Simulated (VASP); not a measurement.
# CrTeS in VASP: further runs

Aim: see how the results for CrTeS move with the level of theory and the settings. Levels: PBE, PBEsol, LDA, r2SCAN. Tasks: relaxation of cell and atoms.

Everything below comes from runs of VASP 6.6.1. Logs are shortened: lines on timing, memory, paths and dates and some standing lists are left out, and cuts for length are marked.

### Step 1. The cell of the first run

The cell holds a slab with vacuum, 3 atoms: a = 3.457 Å, b = 3.457 Å, c = 18.000 Å, α = 90.00°, β = 90.00°, γ = 120.00°.

### Step 2. Relaxation of cell and atoms, PBE

Input file INCAR:

```
SYSTEM = CrTeS
PREC = Accurate
ENCUT = 500
EDIFF = 1E-7
ISMEAR = -1
SIGMA = 0.02
LREAL = .FALSE.
LASPH = .TRUE.
NELM = 120
ALGO = Normal
ISIF = 3
LWAVE = .FALSE.
LCHARG = .FALSE.
LDIPOL = .TRUE.
IDIPOL = 3
DIPOL = 0.5 0.5 0.500
GGA = PE
IBRION = 2
NSW = 80
EDIFFG = -0.005
GGA_COMPAT = .FALSE.
NELMIN = 4
NELMDL = -8
LATTICE_CONSTRAINTS = .TRUE. .TRUE. .FALSE.
```

Input file KPOINTS:

```
Automatic mesh
0
G
  12 12 1
  0 0 0
```

Input file POSCAR:

```
CrTeS
1.0
    3.4567698200      0.0000000000      0.0000000000
   -1.7283849100      2.9936504792      0.0000000000
    0.0000000000      0.0000000000     18.0000000000
Cr S Te
1 1 1
Direct
    0.3333333333      0.6666666667      0.5000000000
    0.6666666667      0.3333333333      0.5937531622
    0.6666666667      0.3333333333      0.4062468378
```

Potentials or basis: VASP PAW PBE potentials, release 64 (Cr_pv, S, Te).

On the command line:

```bash
> cat potpaw_PBE.64/Cr_pv/POTCAR potpaw_PBE.64/S/POTCAR potpaw_PBE.64/Te/POTCAR > POTCAR
> mpirun -np 1 vasp_std > vasp.out
```

OUTCAR:

```text
SYSTEM = CrTeS
   PREC = Accurate
   ENCUT = 500
   EDIFF = 1E-7
   ISMEAR = -1
   LREAL = .FALSE.
   LASPH = .TRUE.
   NELM = 120
   ISIF = 3
   GGA = PE
   IBRION = 2
   NSW = 80
   EDIFFG = -0.005
   NELMIN = 4
   NELMDL = -8

 ion  position               nearest neighbor table
   1  0.333  0.667  0.500-   2 2.61   3 2.61   2 2.61   3 2.61   2 2.61   3 2.61
   2  0.667  0.333  0.594-   1 2.61   1 2.61   1 2.61
   3  0.667  0.333  0.406-   1 2.61   1 2.61   1 2.61

  LATTYP: Found a hexagonal cell.
 ALAT       =     3.4567698200
 C/A-ratio  =     5.2071734415

  Lattice vectors:

 A1 = (   3.4567698200,   0.0000000000,   0.0000000000)
 A2 = (  -1.7283849100,   2.9936504792,   0.0000000000)
 A3 = (   0.0000000000,   0.0000000000,  18.0000000000)

Analysis of symmetry for initial positions (statically):
=====================================================================
 Subroutine PRICEL returns:
 Original cell was already a primitive cell.

 Routine SETGRP: Setting up the symmetry group for a
 hexagonal supercell.

 Subroutine GETGRP returns: Found  6 space group operations
 (whereof  6 operations were pure point group operations)
 out of a pool of 24 trial point group operations.

The static configuration has the point symmetry C_3v.

Analysis of symmetry for dynamics (positions and initial velocities):
=====================================================================
 Subroutine PRICEL returns:
 Original cell was already a primitive cell.

 Routine SETGRP: Setting up the symmetry group for a
 hexagonal supercell.

 Subroutine GETGRP returns: Found  6 space group operations
 (whereof  6 operations were pure point group operations)
 out of a pool of 24 trial point group operations.

The dynamic configuration has the point symmetry C_3v.

 Subroutine INISYM returns: Found  6 space group operations
 (whereof  6 operations are pure point group operations),
 and found     1 'primitive' translations

----------------------------------------------------------------------------------------

                                     Primitive cell

  volume of cell :     186.2705

  direct lattice vectors                    reciprocal lattice vectors
     3.456769820  0.000000000  0.000000000     0.289287413  0.167020166  0.000000000
    -1.728384910  2.993650479  0.000000000     0.000000000  0.334040332  0.000000000
     0.000000000  0.000000000 18.000000000     0.000000000  0.000000000  0.055555556

  length of vectors
     3.456769820  3.456769820 18.000000000     0.334040332  0.334040332  0.055555556

  position of ions in fractional coordinates (direct lattice)
     0.333333333  0.666666667  0.500000000
     0.666666667  0.333333333  0.593753162
     0.666666667  0.333333333  0.406246838

  ion indices of the primitive-cell ions
   primitive index   ion index
                 1           1
                 2           2
                 3           3

----------------------------------------------------------------------------------------

 KPOINTS: Automatic mesh

Automatic generation of k-mesh.
 Grid dimensions read from file:
 generate k-points for:   12   12    1

 Generating k-lattice:

  Cartesian coordinates                     Fractional coordinates (reciprocal lattice)
     0.024107284  0.013918347  0.000000000     0.083333333  0.000000000  0.000000000
     0.000000000  0.027836694  0.000000000     0.000000000  0.083333333  0.000000000
     0.000000000  0.000000000  0.055555556     0.000000000  0.000000000  1.000000000

  Length of vectors
     0.027836694  0.027836694  0.055555556

  Shift w.r.t. Gamma in fractional coordinates (k-lattice)
     0.000000000  0.000000000  0.000000000

 Subroutine IBZKPT returns following result:
 ===========================================

 Found     19 irreducible k-points:

 Following reciprocal coordinates:
            Coordinates               Weight
  0.000000  0.000000  0.000000      1.000000
  0.083333  0.000000  0.000000      6.000000
  0.166667  0.000000  0.000000      6.000000
  0.250000  0.000000  0.000000      6.000000
  0.333333  0.000000  0.000000      6.000000
  0.416667  0.000000  0.000000      6.000000
[... 11 lines left out ...]
  0.333333  0.250000  0.000000     12.000000
  0.333333  0.333333  0.000000      2.000000
   k-points           NKPTS =     19   k-points in BZ     NKDIM =     19   number of bands    NBANDS=     16
   number of dos      NEDOS =    301   number of ions     NIONS =      3
   total plane-waves  NPLWV = 109760
   dimension x,y,z NGX =    28 NGY =   28 NGZ =  140
   dimension x,y,z NGXF=    56 NGYF=   56 NGZF=  280
   ions per type =               1   1   1
   NGX,Y,Z   is equivalent  to a cutoff of  13.47, 13.47, 12.93 a.u.
   NGXF,Y,Z  is equivalent  to a cutoff of  26.93, 26.93, 25.86 a.u.
 SYSTEM =  CrTeS
   PREC   = accura    normal or accurate (medium, high low for compatibility)
   ISTART =      0    job   : 0-new  1-cont  2-samecut
   ICHARG =      2    charge: 1-file 2-atom 10-const
   ISPIN  =      1    spin polarized calculation?
   LNONCOLLINEAR =      F non collinear calculations
   LSORBIT =      F    spin-orbit coupling
   LASPH  =      T    aspherical Exc in radial PAW
   ENCUT  =  500.0 eV  36.75 Ry    6.06 a.u.   6.30  6.30 32.82*2*pi/ulx,y,z
   NELM   =    120;   NELMIN=  4; NELMDL= -8     # of ELM steps
   EDIFF  = 0.1E-06   stopping-criterion for ELM
   LREAL  =      F    real-space projection
   EDIFFG = -.5E-02   stopping-criterion for IOM
   NSW    =     80    number of steps for IOM
   IBRION =      2    ionic relax: 0-MD 1-quasi-New 2-CG
   NFREE  =      1    steps in history (QN), initial steepest desc. (CG)
   ISIF   =      3    stress and relaxation
   ISYM   =      2    0-nonsym 1-usesym 2-fastsym
   POTIM  = 0.5000    time-step for ionic-motion
   TEBEG  =    0.0;   TEEND  =   0.0 temperature during run
   PSTRESS=    0.0 pullay stress
   NELECT =      24.0000    total number of electrons
   NUPDOWN=      -1.0000    fix difference up-down
   EMIN   =  10.00;   EMAX   =-10.00  energy-range for DOS
   EFERMI =   0.00;   METHOD = LEGACY
   ISMEAR =    -1;   SIGMA  =   0.02  broadening in eV -4-tet -1-fermi 0-gaus
   EFERMI_NEDOS =   21; number of points for ismear=-14 and -15
   IALGO  =     38    algorithm
   IMIX   =      4    mixing-type and parameters
     AMIX     =   0.40;   BMIX     =  1.00
     AMIX_MAG =   1.60;   BMIX_MAG =  1.00
  volume/ion in A,a.u.               =      62.09       419.01
  Fermi-wavevector in a.u.,A,eV,Ry     =   0.826857  1.562534  9.302208  0.683693
  Thomas-Fermi vector in A             =   1.938961
   LORBIT       =      0    0 simple, 1 ext, 2 COOP (PROOUT), +10 PAW based schemes
   GGA     = PE    functional components
   LHFCALC =     F    Hartree Fock is set to
   AEXX    =    0.0000 exact exchange contribution
   IVDW    =     0    specifies the selected vdW correction
   LEPSILON=     F    determine dielectric tensor
   LRPA    =     F    only Hartree local field effects (RPA)
 conjugate gradient relaxation of ions
 non-spin polarized calculation
  energy-cutoff  :      500.00
  volume of cell :      186.27
 maximum number of plane-waves:      4757
 NGX is ok and might be reduce to    28
   NGX = 13   NGY = 13   NGZ = 65

--------------------------------------- Ionic step        1  -------------------------------------------

 number of electron      24.0000000 magnetization

 Free energy of the ion-electron system (eV)
  ---------------------------------------------------
  ext. energy  EPLUGINS =         0.00000000
  ---------------------------------------------------
  free energy    TOTEN  =       -16.85143251 eV

  energy without entropy =      -16.85143249  energy(sigma->0) =      -16.85143250

------------------------ aborting loop because EDIFF is reached ----------------------------------------

  FORCE on cell =-STRESS in cart. coord.  units (eV):
  Direction    XX          YY          ZZ          XY          YZ          ZX
  --------------------------------------------------------------------------------------
  -------------------------------------------------------------------------------------
  Total       -3.9049837     -3.9049837     -4.9419117      0.0000000     -0.0000000      0.0000000
  in kB      -33.5881241    -33.5881241    -42.5071028      0.0000000     -0.0000000      0.0000000
  external PRESSURE =     -36.5611170 kB  Pullay stress =       0.0000000 kB
[... 18 lines left out ...]
  FREE ENERGIE OF THE ION-ELECTRON SYSTEM (eV)
  ---------------------------------------------------
  free  energy   TOTEN  =       -16.8514325073 eV

  energy  without entropy=      -16.8514324874  energy(sigma->0) =      -16.85143250

 dipolmoment           0.000000      0.000000     -0.023136 electrons x Angstroem

--------------------------------------- Ionic step        2  -------------------------------------------

 number of electron      24.0000001 magnetization

------------------------ aborting loop because EDIFF is reached ----------------------------------------
[... 63 lines left out ...]
  FREE ENERGIE OF THE ION-ELECTRON SYSTEM (eV)
  ---------------------------------------------------
  free  energy   TOTEN  =       -17.6801931720 eV

  energy  without entropy=      -17.6801930042  energy(sigma->0) =      -17.68019309

[... ionic steps 4 to 7 ...]

--------------------------------------- Ionic step        8  -------------------------------------------

 number of electron      24.0000006 magnetization

------------------------ aborting loop because EDIFF is reached ----------------------------------------
[... 69 lines left out ...]
--------------------------------------- Ionic step       10  -------------------------------------------

 number of electron      24.0000007 magnetization

 dipolmoment           0.000000      0.000000      0.080701 electrons x Angstroem

 Free energy of the ion-electron system (eV)
  ---------------------------------------------------
  ext. energy  EPLUGINS =         0.00000000
  ---------------------------------------------------
  free energy    TOTEN  =       -17.69344687 eV

  energy without entropy =      -17.69343128  energy(sigma->0) =      -17.69343908

 E-fermi :  -0.3729     XC(G=0):  -4.3537

 val. band max:       -0.5026587495   @ k =   0.0000   0.0000   0.0000
 cond. band min:      -0.2450640875   @ k =   0.3333   0.3333   0.0000
 fundamental gap:      0.2575946620
 Fermi energy:        -0.3729003351

 k-point     1 :       0.0000    0.0000    0.0000
  band No.  band energies     occupation
      1     -43.7586      2.00000
      2     -43.6990      2.00000
      3     -43.6990      2.00000
      4     -14.7570      2.00000
      5     -13.6068      2.00000
      6      -6.2026      2.00000
[... 340 lines left out ...]
      5     -10.9440      2.00000
      6      -5.7206      2.00000
[... 8 lines left out ...]
     15       0.9125      0.00000
     16       2.2716      0.00000

------------------------ aborting loop because EDIFF is reached ----------------------------------------

 vacuum level on the upper side and lower side of the slab       (xc-potential included)         0.744        -0.805

  FORCE on cell =-STRESS in cart. coord.  units (eV):
  Direction    XX          YY          ZZ          XY          YZ          ZX
  --------------------------------------------------------------------------------------
  -------------------------------------------------------------------------------------
  Total        0.0039695      0.0039695     -0.0077403      0.0000000      0.0000000      0.0000000
  in kB        0.0381139      0.0381139     -0.0743204      0.0000000      0.0000000      0.0000000
  external PRESSURE =       0.0006358 kB  Pullay stress =       0.0000000 kB
[... 18 lines left out ...]
  FREE ENERGIE OF THE ION-ELECTRON SYSTEM (eV)
  ---------------------------------------------------
  free  energy   TOTEN  =       -17.6934468680 eV

  energy  without entropy=      -17.6934312821  energy(sigma->0) =      -17.69343908

 reached required accuracy - stopping structural energy minimisation

 vacuum level on the upper side and lower side of the slab         5.211         3.621
```

It took 5.1 min on 1 thread of Intel Xeon 6975P-C (Granite Rapids), shared host; peak memory 0.38 GiB.

Results:

```
Free energy                           : -17.6934 eV
Relaxed cell                          : a = 3.272 Å, b = 3.272 Å, c = 18.000 Å, α = 90.00°, β = 90.00°, γ = 120.00°
Space group after relaxing (to 0.1 Å) : P3m1 (No. 156)
Energy gained by relaxing             : 280.7 meV/atom
Ionic steps                           : 10
Band gap on the k mesh                : 0.26 eV (least direct gap 0.74 eV)
```

Forces in eV/Å, atoms in the order of the input:
```
Cr   0.000  0.000  0.002
S    0.000  0.000  0.000
Te   0.000  0.000 -0.002
```

The path:
```tsv
step	energy change (eV)	largest force (eV/Å)	pressure (GPa)	volume (Å³)
1	0.0000	3.0700	-3.66	186.27
2	-0.8285	0.4015	0.01	163.61
3	-0.8288	0.3186	0.14	163.20
4	-0.8385	0.2342	-0.16	165.94
5	-0.8386	0.2423	-0.19	166.22
6	-0.8418	0.0688	-0.08	166.77
7	-0.8420	0.0215	-0.04	166.95
8	-0.8420	0.0209	-0.03	166.96
9	-0.8420	0.0126	0.02	166.80
10	-0.8420	0.0023	0.00	166.86
```

Final structure:
```xyz
3
Lattice="3.2717 0.0000 0.0000 -1.6359 2.8334 0.0000 0.0000 0.0000 18.0000" Properties=species:S:1:pos:R:3 pbc="T T T"
Cr    0.0000    1.8889    9.1533
S     1.6359    0.9445   10.5111
Te    1.6359    0.9445    7.3357
```

Levels at points of the mesh, in eV from the valence-band top:
```tsv
k point	band 8	band 9	band 10	band 11	band 12	band 13	band 14	band 15	band 16
(0.00, 0.00, 0.00)	-2.40	-2.40	-0.96	-0.96	0.00	2.16	2.16	3.48	3.48
(0.50, 0.00, 0.00)	-3.79	-2.72	-1.92	-0.90	-0.80	0.60	0.70	2.18	2.70
```

Caveat: the relaxation moved the vacuum too, so the length across it says nothing of the material; spin-orbit coupling is left out, which moves the levels of the heavy elements. Spin polarisation is off, so any magnetic state and its effect on volume and gap are missing.

### Step 3. Relaxation of cell and atoms, PBEsol

This run uses another cell than the first one.

Input file INCAR:

```
  ALGO = Normal
  DIPOL = 0.5 0.5 0.295
  EDIFF = 1E-7
  EDIFFG = -0.005
  ENCUT = 500
  GGA = PS
  GGA_COMPAT = F
  IBRION = 2
  IDIPOL = 3
  ISIF = 3
  ISMEAR = -1
  LASPH = T
  LATTICE_CONSTRAINTS = .TRUE. .TRUE. .FALSE.
  LCHARG = F
  LDIPOL = T
  LREAL = F
  LWAVE = F
  NELM = 120
  NELMDL = -8
  NELMIN = 4
  NSW = 80
  PREC = Accurate
  SIGMA = 0.02
```

Input file KPOINTS:

```
k-points
0
Gamma
  12 12 1
```

Input file POSCAR:

```
CrTeS
1.0
    3.2732754280      0.0000000000      0.0000000000
   -1.6366377140      2.8347396743      0.0000000000
    0.0000000000      0.0000000000     30.5502276784
Cr S Te
1 1 1
Direct
    0.3333333333      0.6666666667      0.2996104387
    0.6666666667      0.3333333333      0.3440743433
    0.6666666667      0.3333333333      0.2401056855
```

Potentials or basis: VASP PAW PBE potentials, release 64 (Cr_pv, S, Te).

On the command line:

```bash
> cat potpaw_PBE.64/Cr_pv/POTCAR potpaw_PBE.64/S/POTCAR potpaw_PBE.64/Te/POTCAR > POTCAR
> mpirun -np 1 vasp_std > vasp.out
```

It took 5.8 min on 1 thread of Intel Xeon 6975P-C (Granite Rapids), shared host; peak memory 0.44 GiB.

The run converged. Its results:

* Free energy: -19.1682 eV
* Relaxed cell: a = 3.215 Å, b = 3.215 Å, c = 30.550 Å, α = 90.00°, β = 90.00°, γ = 120.00°
* Space group after relaxing (to 0.1 Å): P3m1 (No. 156)
* Energy gained by relaxing: 11.1 meV/atom
* Ionic steps: 15
* Band gap on the k mesh: 0.36 eV (least direct gap 0.83 eV)

Step by step:
```tsv
step	energy change (eV)	largest force (eV/Å)	pressure (GPa)	volume (Å³)
1	0.0000	0.3695	-0.85	283.47
2	-0.0205	0.3408	0.60	268.40
3	-0.0331	0.0631	0.01	273.98
4	-0.0331	0.0720	0.03	273.79
5	-0.0332	0.0353	0.02	273.54
6	-0.0333	0.0338	0.02	273.57
7	-0.0333	0.0070	-0.01	273.72
8	-0.0333	0.0072	-0.01	273.71
9	-0.0333	0.0054	-0.01	273.55
10	-0.0333	0.0089	0.00	273.51
11	-0.0333	0.0070	0.00	273.53
12	-0.0333	0.0061	0.00	273.54
13	-0.0333	0.0058	0.00	273.55
14	-0.0333	0.0055	0.00	273.55
15	-0.0333	0.0003	-0.01	273.52
```

Final structure:
```
Cr S Te
1.0
     3.21529    0.00000    0.00000
    -1.60764    2.78452    0.00000
     0.00000    0.00000   30.55023
Cr S Te
1 1 1
Cartesian
  0.0000 1.8563 9.1514
  1.6076 0.9282 10.5047
  1.6076 0.9282 7.3439
```

Levels at points of the mesh, in eV from the valence-band top:
| k point | band 10 | band 11 | band 12 | band 13 | band 14 | band 15 |
| --- | --- | --- | --- | --- | --- | --- |
| (0.00, 0.00, 0.00) | -0.91 | -0.91 | 0.00 | 2.40 | 2.40 | 3.57 |
| (0.50, 0.00, 0.00) | -1.97 | -0.82 | -0.76 | 0.73 | 0.82 | 2.34 |

Caveat: the relaxation moved the vacuum too, so the length across it says nothing of the material; the PAW data sets were made with another functional, which shifts forces and pressure a little; spin-orbit coupling is left out, which moves the levels of the heavy elements. Spin polarisation is off, so any magnetic state and its effect on volume and gap are missing.

(Continued in part 2 of 2.)
